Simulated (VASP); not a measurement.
# Ca2Zn2N3 (P2_1/c) in VASP: single point with PBE

Aim: the single point of Ca2Zn2N3 with PBE.

Everything below comes from runs of VASP 6.6.1. Logs are shortened: lines on timing, memory, paths and dates and some standing lists are left out, and cuts for length are marked.

### 1 The cell of the first run

It takes space group P2_1/c (No. 14, monoclinic). Conventional cell: a = 5.962 Å, b = 6.097 Å, c = 6.031 Å, α = 90.00°, β = 117.55°, γ = 90.00°. Zn (site symmetry 1) has 4 N at 1.98 to 2.10 Å within 2.6 Å. Ca (site symmetry 1) has 7 N at 2.31 to 3.42 Å and 7 Zn at 3.02 to 3.42 Å and 5 Ca at 3.12 to 3.62 Å within 3.7 Å. N (site symmetry 1) has 3 Zn at 1.98 to 2.10 Å and 1 Ca at 2.31 Å within 2.6 Å. N (site symmetry -1) has 2 Zn at 1.98 Å and 4 Ca at 2.40 to 2.45 Å within 2.6 Å.

### 2 Single point, PBE

INCAR

```
ALGO = Normal ; EDIFF = 1E-6
ENCUT = 520 ; GGA = PE
ISIF = 2 ; ISMEAR = -1
LASPH = T ; LCHARG = T
LELF = T ; LREAL = F
LVHAR = T ; LWAVE = F
NBANDS = 72 ; NELM = 60
PREC = Accurate ; SIGMA = 0.1
```

KPOINTS

```
k-points
0
Gamma
  5 4 5
```

POSCAR

```
Ca2Zn2N3
1.0
    5.9620510000      0.0000000000      0.0000000000
    0.0000000000      6.0972730000      0.0000000000
   -2.7893280000      0.0000000000      5.3468540000
Zn Ca N
4 4 6
Direct
    0.3350000000      0.1220000000      0.0730000000
    0.6650000000      0.6220000000      0.4270000000
    0.6650000000      0.8780000000      0.9270000000
    0.3350000000      0.3780000000      0.5730000000
    0.1520000000      0.8460000000      0.4110000000
    0.8480000000      0.3460000000      0.0890000000
    0.8480000000      0.1540000000      0.5890000000
    0.1520000000      0.6540000000      0.9110000000
    0.3720000000      0.4250000000      0.2470000000
    0.6280000000      0.9250000000      0.2530000000
    0.6280000000      0.5750000000      0.7530000000
    0.3720000000      0.0750000000      0.7470000000
    0.0000000000      0.0000000000      0.0000000000
    0.0000000000      0.5000000000      0.5000000000
```

Potentials or basis: VASP PAW PBE potentials, release 64 (Zn, Ca_sv, N).

Run with:

```sh
> cat potpaw_PBE.64/Zn/POTCAR potpaw_PBE.64/Ca_sv/POTCAR potpaw_PBE.64/N/POTCAR > POTCAR
> mpirun -np 1 vasp_std > vasp.out
```

OUTCAR:

```text
EDIFF = 1E-6
   ENCUT = 520
   GGA = PE
   ISIF = 2
   ISMEAR = -1
   LASPH = T
   LREAL = F
   NELM = 60
   PREC = Accurate

 ion  position               nearest neighbor table
   1  0.335  0.122  0.073-  10 1.98  13 1.98   9 2.09  12 2.10   3 2.91   7 3.02   8 3.05
   2  0.665  0.622  0.427-   9 1.98  14 1.98  10 2.09  11 2.10   4 2.91   8 3.02   7 3.05
   3  0.665  0.878  0.927-  12 1.98  13 1.98  11 2.09  10 2.10   1 2.91   5 3.02   6 3.05
   4  0.335  0.378  0.573-  11 1.98  14 1.98  12 2.09   9 2.10   2 2.91   6 3.02   5 3.05
   5  0.152  0.846  0.411-  12 2.31  13 2.40  14 2.45   3 3.02   4 3.05   7 3.12
   6  0.848  0.346  0.089-  11 2.31  14 2.40  13 2.45   4 3.02   3 3.05   8 3.12
   7  0.848  0.154  0.589-  10 2.31  13 2.40  14 2.45   1 3.02   2 3.05   5 3.12
   8  0.152  0.654  0.911-   9 2.31  14 2.40  13 2.45   2 3.02   1 3.05   6 3.12
   9  0.372  0.425  0.247-   2 1.98   1 2.09   4 2.10   8 2.31
  10  0.628  0.925  0.253-   1 1.98   2 2.09   3 2.10   7 2.31
  11  0.628  0.575  0.753-   4 1.98   3 2.09   2 2.10   6 2.31
  12  0.372  0.075  0.747-   3 1.98   4 2.09   1 2.10   5 2.31
  13  0.000  0.000  0.000-   1 1.98   3 1.98   5 2.40   7 2.40   6 2.45   8 2.45
  14  0.000  0.500  0.500-   2 1.98   4 1.98   6 2.40   8 2.40   7 2.45   5 2.45

  LATTYP: Found a simple monoclinic cell.
 ALAT       =     5.9620510000
 B/A-ratio  =     1.0226804501
 C/A-ratio  =     1.0115123223
 COS(beta)  =    -0.4625223483

  Lattice vectors:

 A1 = (   5.9620510000,   0.0000000000,   0.0000000000)
 A2 = (   0.0000000000,   6.0972730000,   0.0000000000)
 A3 = (  -2.7893280000,   0.0000000000,   5.3468540000)

Analysis of symmetry for initial positions (statically):
=====================================================================
 Subroutine PRICEL returns:
 Original cell was already a primitive cell.

 Routine SETGRP: Setting up the symmetry group for a
 simple monoclinic supercell.

 Subroutine GETGRP returns: Found  4 space group operations
 (whereof  2 operations were pure point group operations)
 out of a pool of  4 trial point group operations.

The static configuration has the point symmetry S_2 .
 The point group associated with its full space group is C_2h.

Analysis of symmetry for dynamics (positions and initial velocities):
=====================================================================
 Subroutine PRICEL returns:
 Original cell was already a primitive cell.

 Routine SETGRP: Setting up the symmetry group for a
 simple monoclinic supercell.

 Subroutine GETGRP returns: Found  4 space group operations
[... 145 lines left out ...]
   IALGO  =     38    algorithm
   IMIX   =      4    mixing-type and parameters
     AMIX     =   0.40;   BMIX     =  1.00
     AMIX_MAG =   1.60;   BMIX_MAG =  1.00
  volume/ion in A,a.u.               =      13.88        93.69
  Fermi-wavevector in a.u.,A,eV,Ry     =   1.386199  2.619536 26.144247  1.921548
  Thomas-Fermi vector in A             =   2.510537
   LORBIT       =      0    0 simple, 1 ext, 2 COOP (PROOUT), +10 PAW based schemes
   GGA     = PE    functional components
   LHFCALC =     F    Hartree Fock is set to
   AEXX    =    0.0000 exact exchange contribution
   IVDW    =     0    specifies the selected vdW correction
   LEPSILON=     F    determine dielectric tensor
   LRPA    =     F    only Hartree local field effects (RPA)
 non-spin polarized calculation
  energy-cutoff  :      520.00
  volume of cell :      194.37
 maximum number of plane-waves:      5258
 NGX is ok and might be reduce to    48

 number of electron     118.0000019 magnetization

 Free energy of the ion-electron system (eV)
  ---------------------------------------------------
  ext. energy  EPLUGINS =         0.00000000
  ---------------------------------------------------
  free energy    TOTEN  =       -65.64870081 eV

  energy without entropy =      -65.35428710  energy(sigma->0) =      -65.50149395

 E-fermi :   3.1343     XC(G=0): -10.7103

 val. band max:        3.1328476266   @ k =  -0.2000   0.0000   0.4000
 cond. band min:       3.1361984018   @ k =   0.2000   0.0000   0.2000
 fundamental gap:      0.0033507751
 Fermi energy:         3.1342795474

 k-point     1 :       0.0000    0.0000    0.0000
  band No.  band energies     occupation
      1     -36.3597      2.00000
      2     -36.3045      2.00000
      3     -36.2913      2.00000
      4     -36.2670      2.00000
      5     -17.8511      2.00000
      6     -17.6327      2.00000
[... 1765 lines left out ...]
     70       8.1792      0.00000
     71       8.6930      0.00000

 [... further k-points ...]

 [bands above 71 left out]

------------------------ aborting loop because EDIFF is reached ----------------------------------------

  FORCE on cell =-STRESS in cart. coord.  units (eV):
  Direction    XX          YY          ZZ          XY          YZ          ZX
  --------------------------------------------------------------------------------------
  -------------------------------------------------------------------------------------
  Total        0.9079035      1.5002276      7.3441272      0.0000000      0.0000000     -2.7617795
  in kB        7.4837732     12.3662519     60.5370312      0.0000000      0.0000000    -22.7651192
  external PRESSURE =      26.7956854 kB  Pullay stress =       0.0000000 kB

 VOLUME and BASIS-vectors are now :
 -----------------------------------------------------------------------------
  energy-cutoff  :      520.00
  volume of cell :      194.37
      direct lattice vectors                 reciprocal lattice vectors
     5.962051000  0.000000000  0.000000000     0.167727515  0.000000000  0.087499501
     0.000000000  6.097273000  0.000000000     0.000000000  0.164007746  0.000000000
    -2.789328000  0.000000000  5.346854000     0.000000000  0.000000000  0.187025866

 POSITION                                       TOTAL-FORCE (eV/Angst)
 -----------------------------------------------------------------------------------
      1.79367      0.74387      0.39032         0.223070      0.646184      0.184135
      2.77372      3.79250      2.28311        -0.223070      0.646184     -0.184135
      1.37906      5.35341      4.95653        -0.223070     -0.646184     -0.184135
      0.39900      2.30477      3.06375         0.223070     -0.646184      0.184135
     -0.24018      5.15829      2.19756         0.695875     -0.500077     -0.286225
      4.80757      2.10966      0.47587        -0.695875     -0.500077      0.286225
      3.41291      0.93898      3.14930        -0.695875      0.500077      0.286225
     -1.63485      3.98762      4.87098         0.695875      0.500077     -0.286225
      1.52892      2.59134      1.32067        -0.745064     -0.832616     -0.546865
      3.03847      5.63998      1.35275         0.745064     -0.832616      0.546865
      1.64380      3.50593      4.02618         0.745064      0.832616      0.546865
      0.13425      0.45730      3.99410        -0.745064      0.832616     -0.546865
      0.00000      0.00000      0.00000        -0.000000      0.000000      0.000000
     -1.39466      3.04864      2.67343        -0.000000      0.000000      0.000000
 -----------------------------------------------------------------------------------
    total drift:                               -0.000000     -0.000000      0.000000

  FREE ENERGIE OF THE ION-ELECTRON SYSTEM (eV)
  ---------------------------------------------------
  free  energy   TOTEN  =       -65.6487008059 eV

  energy  without entropy=      -65.3542871032  energy(sigma->0) =      -65.50149395
```

OSZICAR:

```text
N       E                     dE             d eps       ncg     rms          rms(c)
DAV:   1     0.134132074915E+04    0.13413E+04   -0.55284E+04  5616   0.200E+03
DAV:   2     0.138051564007E+03   -0.12033E+04   -0.11620E+04  5616   0.547E+02
DAV:   3    -0.594347706957E+02   -0.19749E+03   -0.19153E+03  7000   0.194E+02
DAV:   4    -0.777263520769E+02   -0.18292E+02   -0.18105E+02  7272   0.560E+01
DAV:   5    -0.789503230168E+02   -0.12240E+01   -0.12218E+01  9584   0.130E+01    0.248E+01
DAV:   6    -0.640892159496E+02    0.14861E+02   -0.68249E+01  9600   0.122E+02    0.170E+01
DAV:   7    -0.662211920491E+02   -0.21320E+01   -0.37177E+01  7136   0.326E+01    0.963E+00
DAV:   8    -0.657230588887E+02    0.49813E+00   -0.67689E+00  6520   0.803E+00    0.572E+00
DAV:   9    -0.657590699907E+02   -0.36011E-01   -0.86938E-01  7272   0.565E+00    0.219E+00
DAV:  10    -0.656562379358E+02    0.10283E+00   -0.34836E-01  8480   0.309E+00    0.103E+00
DAV:  11    -0.656472810479E+02    0.89569E-02   -0.17417E-01  8184   0.196E+00    0.416E-01
DAV:  12    -0.656485305422E+02   -0.12495E-02   -0.30470E-02  7216   0.719E-01    0.115E-01
DAV:  13    -0.656486308619E+02   -0.10032E-03   -0.14285E-03  8272   0.175E-01    0.513E-02
DAV:  14    -0.656486774053E+02   -0.46543E-04   -0.50198E-04  7408   0.124E-01    0.231E-02
DAV:  15    -0.656487229513E+02   -0.45546E-04   -0.22701E-04  8232   0.861E-02    0.327E-02
DAV:  16    -0.656487005528E+02    0.22398E-04   -0.10518E-04  7096   0.431E-02    0.800E-03
DAV:  17    -0.656487007902E+02   -0.23735E-06   -0.12324E-05  6552   0.134E-02    0.334E-03
DAV:  18    -0.656487008059E+02   -0.15682E-07   -0.91217E-07  3744   0.454E-03
   1 F= -.65648701E+02 E0= -.65501494E+02  d E =-.294414E+00
```

Wall time 14 min (1 thread of Intel Xeon (Emerald Rapids), shared host); peak memory 0.6 GiB.

What came out:

```
Free energy            : -65.6487 eV
Pressure               : 2.7 GPa
Largest force          : 1.244 eV/Å
Band gap on the k mesh : zero (bands 59 and 60 overlap by 0.60 eV)
```

Forces in eV/Å, atoms in the order of the input:
```
Zn   0.223  0.646  0.184
Zn  -0.223  0.646 -0.184
Zn  -0.223 -0.646 -0.184
Zn   0.223 -0.646  0.184
Ca   0.696 -0.500 -0.286
Ca  -0.696 -0.500  0.286
Ca  -0.696  0.500  0.286
Ca   0.696  0.500 -0.286
N   -0.745 -0.833 -0.547
N    0.745 -0.833  0.547
N    0.745  0.833  0.547
N   -0.745  0.833 -0.547
N    0.000  0.000  0.000
N    0.000  0.000  0.000
```

Caveat: the stress differs along the axes, from 1 to 6 GPa; forces of over 1 eV/Å act on the atoms, so gaps and moduli don't describe the material at rest.
